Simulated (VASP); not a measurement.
A run of VASP 6.6.1 is set up as follows.

File INCAR:

```
PREC     = Accurate       # precision mode
ENCUT    = 600            # plane-wave cutoff, eV
EDIFF    = 1E-7           # SCF threshold, eV
ISMEAR   = 0              # smearing method
SIGMA    = 0.02           # smearing width, eV
LREAL    = F              # projectors in reciprocal space
LASPH    = T              # aspherical terms in the spheres
NELM     = 120            # most SCF steps
ALGO     = Normal         # electronic algorithm
ISIF     = 3              # what is computed and relaxed
LWAVE    = F              # write WAVECAR
LCHARG   = F              # write CHGCAR
GGA      = PE             # functional
IBRION   = 2              # ionic algorithm
NSW      = 80             # ionic steps
EDIFFG   = -0.01          # ionic threshold
GGA_COMPAT= F            
NELMIN   = 4
```

KPOINTS

```
Automatic mesh
0
Gamma
  6 6 6
```

Contents of POSCAR:

```
BaF2
1.0
    0.0000000000      3.1198107124      3.1198107124
    3.1198107124      0.0000000000      3.1198107124
    3.1198107124      3.1198107124      0.0000000000
Ba F
1 2
Direct
    0.0000000000      0.0000000000      0.0000000000
    0.7500000000      0.7500000000      0.7500000000
    0.2500000000      0.2500000000      0.2500000000
```

Potentials or basis: VASP PAW PBE potentials, release 64 (Ba_sv, F).

Command:

```bash
$ cat potpaw_PBE.64/Ba_sv/POTCAR potpaw_PBE.64/F/POTCAR > POTCAR
$ mpirun -np 1 vasp_std > vasp.out
```

(1) Estimate the relaxed cell.

(2) Predict the relaxed volume.

(3) Estimate the band gap on the k mesh.

Results:

(1) a = 4.441 Å, b = 4.441 Å, c = 4.441 Å, α = 60.00°, β = 60.00°, γ = 60.00°.

(2) 20.65 Å³/atom.

(3) 6.60 eV (least direct gap 6.65 eV).

Caveat: spin-orbit coupling is left out, which moves the levels of the heavy elements.

Timing: the PBE cell relaxation behind this (3 atoms in its input) took 69 s (wall time) on one MPI rank of Intel Xeon 8259CL. The host was shared with other jobs, which can slow a run.
